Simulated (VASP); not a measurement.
Crystal: TiS2.

```
Ti S
1.0
     3.60842    0.00000    0.00000
    -1.80421    3.12498    0.00000
     0.00000    0.00000    5.73872
Ti S
1 2
Direct
  0.00000 0.00000 0.00000
  0.33333 0.66667 0.23135
  0.66667 0.33333 0.76865
```

This cell differs from its parent crystal: biaxial xy strain +5.8%.

Base run:

```yaml
Program: VASP 6.6.1
Functional: r2SCAN
Potentials_or_basis: VASP PAW PBE potentials, release 64 (Ti_sv, S)
Cutoff: 550 eV
k_mesh: 12 × 12 × 4
Occupations: gaussian, width 0.01 eV
Spin: no spin polarisation
```

Its results: band gap on the k mesh 0.42 eV (least direct gap 0.49 eV); pressure -5.1 GPa; largest force 0.025 eV/Å.

The run is repeated on the same cell with these changes: functional from r2SCAN to PBE; cutoff from 550 eV to 500 eV; occupations from gaussian, width 0.01 eV to fermi-dirac, width 0.02 eV. What comes out?

Band gap on the k mesh 0.20 eV (least direct gap 0.27 eV); pressure -4.2 GPa; largest force 0.044 eV/Å.

Caveats: the stress differs along the axes, from -8 to 0 GPa (at least some runs); the PAW data sets were made with another functional, which shifts forces and pressure a little (at least some runs); the stress differs along the axes, from -7 to 1 GPa (at least some runs); this functional lacks dispersion, which binds layers or chains, so the pressure and a relaxed spacing across them are unreliable (at least some runs).

A k mesh can miss the band edges.

Wall-clock times with 3 atoms in the input: PBE single point, 2.5 min; r2SCAN single point, 12 min. They ran on one MPI rank of Intel Xeon 8259CL. Launch command: `mpirun -np 1 vasp_std > vasp.out`. Each time covers all that its run computed. The hosts were shared with other jobs.
